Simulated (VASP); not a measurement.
# LaTeI in VASP: notebook

LaTeI is run at these levels: PBE+D3(BJ); tasks: single point.

Program: VASP 6.6.1. These are calculated values, not measurements. Logs are shortened: lines on timing, memory, paths and dates and some standing lists are left out, and cuts for length are marked.

### Step 1. The cell of the first run

The cell holds a slab with vacuum, 3 atoms: a = 4.452 Å, b = 4.452 Å, c = 32.000 Å, α = 90.00°, β = 90.00°, γ = 120.00°.

### Step 2. Single point, PBE+D3(BJ)

The input, INCAR:

```
SYSTEM = LaTeI
ALGO = Normal
DIPOL = 0.5 0.5 0.500
EDIFF = 1E-6
ENCUT = 400
GGA = PE
GGA_COMPAT = .FALSE.
IDIPOL = 3
ISIF = 2
ISMEAR = 0
IVDW = 12
LASPH = .TRUE.
LCHARG = .TRUE.
LDIPOL = .TRUE.
LELF = .TRUE.
LMAXMIX = 6
LREAL = .FALSE.
LVACPOTAV = .TRUE.
LVHAR = .TRUE.
LWAVE = .FALSE.
NBANDS = 19
NELM = 200
NELMDL = -8
PREC = Accurate
SIGMA = 0.1
```

The input, KPOINTS:

```
k-points
0
G
  6 6 1
  0 0 0
```

The input, POSCAR:

```
LaTeI
1.0
    4.4520062400      0.0000000000      0.0000000000
   -2.2260031200      3.8555505016      0.0000000000
    0.0000000000      0.0000000000     32.0000000000
La Te I
1 1 1
Direct
    0.0000000000      0.0000000000      0.5000000000
    0.3333333333      0.6666666667      0.5639875515
    0.3333333333      0.6666666667      0.4360124485
```

Potentials or basis: VASP PAW PBE potentials, release 64 (La, Te, I).

The run is started by

```
$ cat potpaw_PBE.64/La/POTCAR potpaw_PBE.64/Te/POTCAR potpaw_PBE.64/I/POTCAR > POTCAR
$ mpirun -np 1 vasp_std > vasp.out
```

OUTCAR:

```text
SYSTEM = LaTeI
   EDIFF = 1E-6
   ENCUT = 400
   GGA = PE
   ISIF = 2
   ISMEAR = 0
   IVDW = 12
   LASPH = .TRUE.
   LREAL = .FALSE.
   NELM = 200
   NELMDL = -8
   PREC = Accurate
 IVDW          = 12

 ion  position               nearest neighbor table
   1  0.000  0.000  0.500-   2 3.29   3 3.29   2 3.29   3 3.29   2 3.29   3 3.29
   2  0.333  0.667  0.564-   1 3.29   1 3.29   1 3.29
   3  0.333  0.667  0.436-   1 3.29   1 3.29   1 3.29

  LATTYP: Found a hexagonal cell.
 ALAT       =     4.4520062400
 C/A-ratio  =     7.1877706982

  Lattice vectors:

 A1 = (   4.4520062400,   0.0000000000,   0.0000000000)
 A2 = (  -2.2260031200,   3.8555505016,   0.0000000000)
 A3 = (   0.0000000000,   0.0000000000,  32.0000000000)

Analysis of symmetry for initial positions (statically):
=====================================================================
 Subroutine PRICEL returns:
 Original cell was already a primitive cell.

 Routine SETGRP: Setting up the symmetry group for a
 hexagonal supercell.

 Subroutine GETGRP returns: Found  6 space group operations
 (whereof  6 operations were pure point group operations)
 out of a pool of 24 trial point group operations.

The static configuration has the point symmetry C_3v.

Analysis of symmetry for dynamics (positions and initial velocities):
=====================================================================
 Subroutine PRICEL returns:
 Original cell was already a primitive cell.

 Routine SETGRP: Setting up the symmetry group for a
 hexagonal supercell.

 Subroutine GETGRP returns: Found  6 space group operations
 (whereof  6 operations were pure point group operations)
 out of a pool of 24 trial point group operations.

The dynamic configuration has the point symmetry C_3v.

 Subroutine INISYM returns: Found  6 space group operations
 (whereof  6 operations are pure point group operations),
 and found     1 'primitive' translations

----------------------------------------------------------------------------------------

                                     Primitive cell

  volume of cell :     549.2779

  direct lattice vectors                    reciprocal lattice vectors
     4.452006240  0.000000000  0.000000000     0.224617834  0.129683167  0.000000000
    -2.226003120  3.855550502  0.000000000     0.000000000  0.259366334  0.000000000
     0.000000000  0.000000000 32.000000000     0.000000000  0.000000000  0.031250000
[... 71 lines left out ...]
   NSW    =      0    number of steps for IOM
   IBRION =     -1    ionic relax: 0-MD 1-quasi-New 2-CG
   NFREE  =      0    steps in history (QN), initial steepest desc. (CG)
   ISIF   =      2    stress and relaxation
   ISYM   =      2    0-nonsym 1-usesym 2-fastsym
   POTIM  = 0.5000    time-step for ionic-motion
   TEBEG  =    0.0;   TEEND  =   0.0 temperature during run
   PSTRESS=    0.0 pullay stress
   NELECT =      24.0000    total number of electrons
   NUPDOWN=      -1.0000    fix difference up-down
   EMIN   =  10.00;   EMAX   =-10.00  energy-range for DOS
   EFERMI =   0.00;   METHOD = LEGACY
   ISMEAR =     0;   SIGMA  =   0.10  broadening in eV -4-tet -1-fermi 0-gaus
   EFERMI_NEDOS =   21; number of points for ismear=-14 and -15
   IALGO  =     38    algorithm
   IMIX   =      4    mixing-type and parameters
     AMIX     =   0.40;   BMIX     =  1.00
     AMIX_MAG =   1.60;   BMIX_MAG =  1.00
  volume/ion in A,a.u.               =     183.09      1235.57
  Fermi-wavevector in a.u.,A,eV,Ry     =   0.576609  1.089632  4.523632  0.332478
  Thomas-Fermi vector in A             =   1.619178
   LORBIT       =      0    0 simple, 1 ext, 2 COOP (PROOUT), +10 PAW based schemes
   GGA     = PE    functional components
   LHFCALC =     F    Hartree Fock is set to
   AEXX    =    0.0000 exact exchange contribution
   IVDW    =    12    specifies the selected vdW correction
   LEPSILON=     F    determine dielectric tensor
   LRPA    =     F    only Hartree local field effects (RPA)
 non-spin polarized calculation
 Gauss-broadening in eV      SIGMA  =   0.10
  energy-cutoff  :      400.00
  volume of cell :      549.28
 maximum number of plane-waves:     10059
 NGX is ok and might be reduce to    30
   NGX = 15   NGY = 15   NGZ =105

 dipolmoment           0.000000      0.000000     -0.000003 electrons x Angstroem

 number of electron      24.0000000 magnetization

 dipolmoment           0.000000      0.000000      0.141516 electrons x Angstroem

 Free energy of the ion-electron system (eV)
  ---------------------------------------------------
  ext. energy  EPLUGINS =         0.00000000
  ---------------------------------------------------
  free energy    TOTEN  =       -13.46595694 eV

  energy without entropy =      -13.46595694  energy(sigma->0) =      -13.46595694

 E-fermi :  -2.7029     XC(G=0):  -2.2180

 val. band max:       -3.2437533373   @ k =   0.0000   0.0000   0.0000
 cond. band min:      -2.0606923054   @ k =   0.3333   0.0000   0.0000
 fundamental gap:      1.1830610320
 Fermi energy:        -2.7028833051

 k-point     1 :       0.0000    0.0000    0.0000
  band No.  band energies     occupation
      1     -35.9175      2.00000
      2     -19.7233      2.00000
      3     -19.5210      2.00000
      4     -19.5210      2.00000
      5     -16.1637      2.00000
      6     -12.3367      2.00000
[... 131 lines left out ...]
      6     -12.0235      2.00000
[... 11 lines left out ...]
     18      -1.0747      0.00000
     19      -1.0180      0.00000

------------------------ aborting loop because EDIFF is reached ----------------------------------------

 Edisp (eV)   -0.70514

 E8    (eV) :    -0.3646

  FORCE on cell =-STRESS in cart. coord.  units (eV):
  Direction    XX          YY          ZZ          XY          YZ          ZX
  --------------------------------------------------------------------------------------
  -------------------------------------------------------------------------------------
  Total      -1.23925    -1.23925    -2.10134    -0.00000     0.00000     0.00000
  in kB      -3.61475    -3.61475    -6.12936    -0.00000     0.00000     0.00000
  external pressure =       -4.45 kB  Pullay stress =        0.00 kB

 VOLUME and BASIS-vectors are now :
 -----------------------------------------------------------------------------
  energy-cutoff  :      400.00
  volume of cell :      549.28
      direct lattice vectors                 reciprocal lattice vectors
     4.452006240  0.000000000  0.000000000     0.224617834  0.129683167  0.000000000
    -2.226003120  3.855550502  0.000000000     0.000000000  0.259366334  0.000000000
     0.000000000  0.000000000 32.000000000     0.000000000  0.000000000  0.031250000

 POSITION                                       TOTAL-FORCE (eV/Angst)
 -----------------------------------------------------------------------------------
      0.00000      0.00000     16.00000        -0.000000      0.000000      1.927455
     -0.00000      2.57037     18.04760        -0.000000      0.000000     -1.473777
     -0.00000      2.57037     13.95240         0.000000     -0.000000     -0.453678
 -----------------------------------------------------------------------------------
    total drift:                                0.000000     -0.000000     -0.002290

  FREE ENERGIE OF THE ION-ELECTRON SYSTEM (eV)
  ---------------------------------------------------
  free  energy   TOTEN  =       -14.1710952668 eV

  energy  without entropy=      -14.1710952668  energy(sigma->0) =      -14.17109527

 vacuum level on the upper side and lower side of the slab         2.939         1.447
```

OSZICAR:

```text
N       E                     dE             d eps       ncg     rms          rms(c)
DAV:   1     0.223798007608E+03    0.22380E+03   -0.65659E+03   306   0.723E+02
DAV:   2     0.322795734245E+02   -0.19152E+03   -0.18674E+03   438   0.194E+02
DAV:   3    -0.113394524662E+02   -0.43619E+02   -0.42883E+02   336   0.117E+02
[... 20 lines left out ...]
DAV:  24    -0.134659501571E+02   -0.11947E-04   -0.24708E-07   195   0.258E-03    0.751E-04
DAV:  25    -0.134659528623E+02   -0.27052E-05   -0.10056E-07   181   0.218E-03    0.853E-04
DAV:  26    -0.134659548311E+02   -0.19688E-05   -0.55807E-08   180   0.185E-03    0.558E-04
DAV:  27    -0.134659567001E+02   -0.18690E-05   -0.88244E-08   185   0.171E-03    0.396E-04
DAV:  28    -0.134659569402E+02   -0.24003E-06   -0.20484E-08   169   0.154E-03
   1 F= -.14171095E+02 E0= -.14171095E+02  d E =-.640772E-15
```

Wall time 3.7 min (1 thread of Intel Xeon 8481C, shared host); peak memory 0.5 GiB.

What came out:

```yaml
Free_energy: -14.1711 eV
Largest_force: 1.927 eV/Å
Band_gap_on_the_k_mesh: 1.18 eV (least direct gap 1.28 eV)
Dispersion_energy_per_atom: -0.235 eV
```

Forces on the atoms (eV/Å):
```
La   0.000  0.000  1.927
Te   0.000  0.000 -1.474
I    0.000  0.000 -0.454
```

Caveat: spin-orbit coupling is left out, which moves the levels of the heavy elements.

### Step 3. Single point, PBE+D3(BJ)

This run uses another cell than the first one.

The input, INCAR:

```
SYSTEM = LaTeI
  PREC = Accurate
  ENCUT = 400
  EDIFF = 1E-6
  ISMEAR = 0
  SIGMA = 0.02
  LREAL = .False.
  LASPH = .True.
  NELM = 200
  ALGO = Normal
  ISIF = 2
  LWAVE = .False.
  LCHARG = .False.
  LDIPOL = .True.
  IDIPOL = 3
  DIPOL = 0.5 0.5 0.500
  GGA = PE
  IVDW = 12
  NBANDS = 19
  GGA_COMPAT = .False.
  LMAXMIX = 6
  NELMDL = -8
```

The input, KPOINTS:

```
regular mesh
0
Gamma
  9 9 1
  0 0 0
```

The input, POSCAR:

```
LaTeI
1.0
    4.4132987942      0.0000000000      0.0000000000
   -2.2066493971      3.8220288702      0.0000000000
    0.0000000000      0.0000000000     32.0000000000
La Te I
1 1 1
Direct
    0.0000000000      0.0000000000      0.5043817462
    0.3333333333      0.6666666667      0.5600686703
    0.3333333333      0.6666666667      0.4355495835
```

Potentials or basis: VASP PAW PBE potentials, release 64 (La, Te, I).

The run is started by

```
$ cat potpaw_PBE.64/La/POTCAR potpaw_PBE.64/Te/POTCAR potpaw_PBE.64/I/POTCAR > POTCAR
$ mpirun -np 1 vasp_std > vasp.out
```

OUTCAR:

```text
SYSTEM = LaTeI
   PREC = Accurate
   ENCUT = 400
   EDIFF = 1E-6
   ISMEAR = 0
   LREAL = .False.
   LASPH = .True.
   NELM = 200
   ISIF = 2
   GGA = PE
   IVDW = 12
   NELMDL = -8
 IVDW          = 12

 ion  position               nearest neighbor table
   1  0.000  0.000  0.504-   2 3.11   2 3.11   2 3.11   3 3.37   3 3.37   3 3.37
   2  0.333  0.667  0.560-   1 3.11   1 3.11   1 3.11
   3  0.333  0.667  0.436-   1 3.37   1 3.37   1 3.37

  LATTYP: Found a hexagonal cell.
 ALAT       =     4.4132987942
 C/A-ratio  =     7.2508120325

  Lattice vectors:

 A1 = (   4.4132987942,   0.0000000000,   0.0000000000)
 A2 = (  -2.2066493971,   3.8220288702,   0.0000000000)
 A3 = (   0.0000000000,   0.0000000000,  32.0000000000)

Analysis of symmetry for initial positions (statically):
=====================================================================
 Subroutine PRICEL returns:
 Original cell was already a primitive cell.

 Routine SETGRP: Setting up the symmetry group for a
 hexagonal supercell.

 Subroutine GETGRP returns: Found  6 space group operations
 (whereof  6 operations were pure point group operations)
 out of a pool of 24 trial point group operations.

The static configuration has the point symmetry C_3v.

Analysis of symmetry for dynamics (positions and initial velocities):
=====================================================================
 Subroutine PRICEL returns:
 Original cell was already a primitive cell.

 Routine SETGRP: Setting up the symmetry group for a
 hexagonal supercell.

 Subroutine GETGRP returns: Found  6 space group operations
 (whereof  6 operations were pure point group operations)
 out of a pool of 24 trial point group operations.

The dynamic configuration has the point symmetry C_3v.

 Subroutine INISYM returns: Found  6 space group operations
 (whereof  6 operations are pure point group operations),
 and found     1 'primitive' translations
[... 107 lines left out ...]
  Thomas-Fermi vector in A             =   1.623898
   LORBIT       =      0    0 simple, 1 ext, 2 COOP (PROOUT), +10 PAW based schemes
   GGA     = PE    functional components
   LHFCALC =     F    Hartree Fock is set to
   AEXX    =    0.0000 exact exchange contribution
   IVDW    =    12    specifies the selected vdW correction
   LEPSILON=     F    determine dielectric tensor
   LRPA    =     F    only Hartree local field effects (RPA)
 non-spin polarized calculation
 Gauss-broadening in eV      SIGMA  =   0.02
  energy-cutoff  :      400.00
  volume of cell :      539.77
 maximum number of plane-waves:      9855
 NGX is ok and might be reduce to    30
   NGX = 15   NGY = 15   NGZ =105

 dipolmoment           0.000000      0.000000     -0.000002 electrons x Angstroem

 number of electron      24.0000001 magnetization

 dipolmoment           0.000000      0.000000      0.064211 electrons x Angstroem

 Free energy of the ion-electron system (eV)
  ---------------------------------------------------
  ext. energy  EPLUGINS =         0.00000000
  ---------------------------------------------------
  free energy    TOTEN  =       -13.69858987 eV

  energy without entropy =      -13.69858987  energy(sigma->0) =      -13.69858987

 E-fermi :  -3.8090     XC(G=0):  -2.2205

 val. band max:       -3.9131639739   @ k =   0.2222   0.2222   0.0000
 cond. band min:      -1.9589764337   @ k =   0.2222   0.2222   0.0000
 fundamental gap:      1.9541875403
 Fermi energy:        -3.8090037735

 k-point     1 :       0.0000    0.0000    0.0000
  band No.  band energies     occupation
      1     -35.8134      2.00000
      2     -19.6678      2.00000
      3     -19.4385      2.00000
      4     -19.4385      2.00000
      5     -15.7533      2.00000
      6     -12.7927      2.00000
[... 241 lines left out ...]
      6     -12.4908      2.00000
[... 11 lines left out ...]
     18      -0.9529      0.00000
     19      -0.8837      0.00000

------------------------ aborting loop because EDIFF is reached ----------------------------------------

 vacuum level on the upper side and lower side of the slab       (xc-potential included)         0.332        -0.344

 Edisp (eV)   -0.72710

 E8    (eV) :    -0.3761

  FORCE on cell =-STRESS in cart. coord.  units (eV):
  Direction    XX          YY          ZZ          XY          YZ          ZX
  --------------------------------------------------------------------------------------
  -------------------------------------------------------------------------------------
  Total      -0.04462    -0.04462    -0.02790     0.00000     0.00000    -0.00000
  in kB      -0.13245    -0.13245    -0.08281     0.00000     0.00000    -0.00000
  external pressure =       -0.12 kB  Pullay stress =        0.00 kB

 VOLUME and BASIS-vectors are now :
 -----------------------------------------------------------------------------
  energy-cutoff  :      400.00
  volume of cell :      539.77
      direct lattice vectors                 reciprocal lattice vectors
     4.413298794  0.000000000  0.000000000     0.226587876  0.130820571  0.000000000
    -2.206649397  3.822028870  0.000000000     0.000000000  0.261641142  0.000000000
     0.000000000  0.000000000 32.000000000     0.000000000  0.000000000  0.031250000

 POSITION                                       TOTAL-FORCE (eV/Angst)
 -----------------------------------------------------------------------------------
      0.00000      0.00000     16.14022        -0.000000      0.000000     -0.003073
     -0.00000      2.54802     17.92220         0.000000     -0.000000     -0.001225
     -0.00000      2.54802     13.93759        -0.000000      0.000000      0.004298
 -----------------------------------------------------------------------------------
    total drift:                                0.000000     -0.000000     -0.000863

  FREE ENERGIE OF THE ION-ELECTRON SYSTEM (eV)
  ---------------------------------------------------
  free  energy   TOTEN  =       -14.4256878900 eV

  energy  without entropy=      -14.4256878900  energy(sigma->0) =      -14.42568789

 vacuum level on the upper side and lower side of the slab         2.568         1.879
```

stdout:

```text
POSCAR found type information on POSCAR LaTeI
 POSCAR found :  3 types and       3 ions
 scaLAPACK will be used
 LDA part: xc-table for (Slater+PW92), standard interpolation
 POSCAR, INCAR and KPOINTS ok, starting setup
 FFT: planning ... GRIDC
 FFT: planning ... GRID_SOFT
 FFT: planning ... GRID
 WAVECAR not read
 entering main loop
```

It took 5.5 min on 1 thread of Intel Xeon 8481C, shared host; peak memory 0.54 GiB.

What came out:

```yaml
Free_energy: -14.4257 eV
Largest_force: 0.004 eV/Å
Band_gap_on_the_k_mesh: 1.95 eV
Dispersion_energy_per_atom: -0.242 eV
```

Forces in eV/Å, atoms in the order of the input:
```
La   0.000  0.000 -0.003
Te   0.000  0.000 -0.001
I    0.000  0.000  0.004
```

Caveat: spin-orbit coupling is left out, which moves the levels of the heavy elements.

### Step 4. Single point, PBE+D3(BJ) (biaxial strain -0.040, then relaxed in part)

The input, INCAR:

```
SYSTEM = LaTeI
ALGO = Normal
DIPOL = 0.5 0.5 0.500
EDIFF = 1E-6
ENCUT = 400
GGA = PE
GGA_COMPAT = .False.
IDIPOL = 3
ISIF = 2
ISMEAR = 0
IVDW = 12
LASPH = .True.
LCHARG = .True.
LDIPOL = .True.
LELF = .True.
LMAXMIX = 6
LREAL = .False.
LVACPOTAV = .True.
LVHAR = .True.
LWAVE = .False.
NBANDS = 19
NELM = 200
NELMDL = -8
PREC = Accurate
SIGMA = 0.02
```

The input, KPOINTS:

```
k-points
0
Gamma
  9 9 1
  0 0 0
```

The input, POSCAR:

```
LaTeI
1.0
    4.2367668424      0.0000000000      0.0000000000
   -2.1183834212      3.6691477154      0.0000000000
    0.0000000000      0.0000000000     32.0000000000
La Te I
1 1 1
Direct
    0.0000000000      0.0000000000      0.5039844619
    0.3333333333      0.6666666667      0.5622302379
    0.3333333333      0.6666666667      0.4337853002
```

The run is started by

```
$ cat potpaw_PBE.64/La/POTCAR potpaw_PBE.64/Te/POTCAR potpaw_PBE.64/I/POTCAR > POTCAR
$ mpirun -np 1 vasp_std > vasp.out
```

Run time: 6.1 min. Hardware: 1 thread of Intel Xeon 8481C, shared host; peak memory 0.48 GiB.

It converged, with:

* Free energy: -14.3552 eV
* Largest force: 0.005 eV/Å
* Band gap on the k mesh: 1.70 eV (least direct gap 1.74 eV)
* Dispersion energy per atom: -0.263 eV

Forces in eV/Å, atoms in the order of the input:
```
La   0.000  0.000 -0.004
Te   0.000  0.000 -0.001
I    0.000  0.000  0.005
```

Levels at points of the mesh, in eV from the valence-band top:
| k point | band 8 | band 9 | band 10 | band 11 | band 12 | band 13 | band 14 | band 15 | band 16 | band 17 |
| --- | --- | --- | --- | --- | --- | --- | --- | --- | --- | --- |
| (0.00, 0.00, 0.00) | -1.23 | -1.23 | -0.80 | 0.00 | 0.00 | 2.23 | 2.59 | 2.85 | 2.85 | 3.02 |

Caveat: the cell differs from its parent crystal (biaxial strain -0.040, then relaxed in part); spin-orbit coupling is left out, which moves the levels of the heavy elements.

### Step 5. Summary

```tsv
cell	k mesh	smearing	gap on the mesh (eV)
a = 4.452, b = 4.452, c = 32.000 Å, angles 90.0, 90.0, 120.0°, 3 atoms, atomic positions A	6 × 6 × 1	gaussian 0.1 eV	1.18
a = 4.413, b = 4.413, c = 32.000 Å, angles 90.0, 90.0, 120.0°, 3 atoms, atomic positions B	9 × 9 × 1	gaussian 0.02 eV	1.95
a = 4.237, b = 4.237, c = 32.000 Å, angles 90.0, 90.0, 120.0°, 3 atoms, atomic positions C	9 × 9 × 1	gaussian 0.02 eV	1.70
```

Alike in all rows: task single point; level PBE+D3(BJ); potentials or basis VASP PAW PBE potentials, release 64 (La, Te, I); no spin polarisation; cutoff (eV) 400.

Caveats: spin-orbit coupling is left out, which moves the levels of the heavy elements.

Total energies depend on the potentials used, so only differences within one code and one set of settings carry meaning.
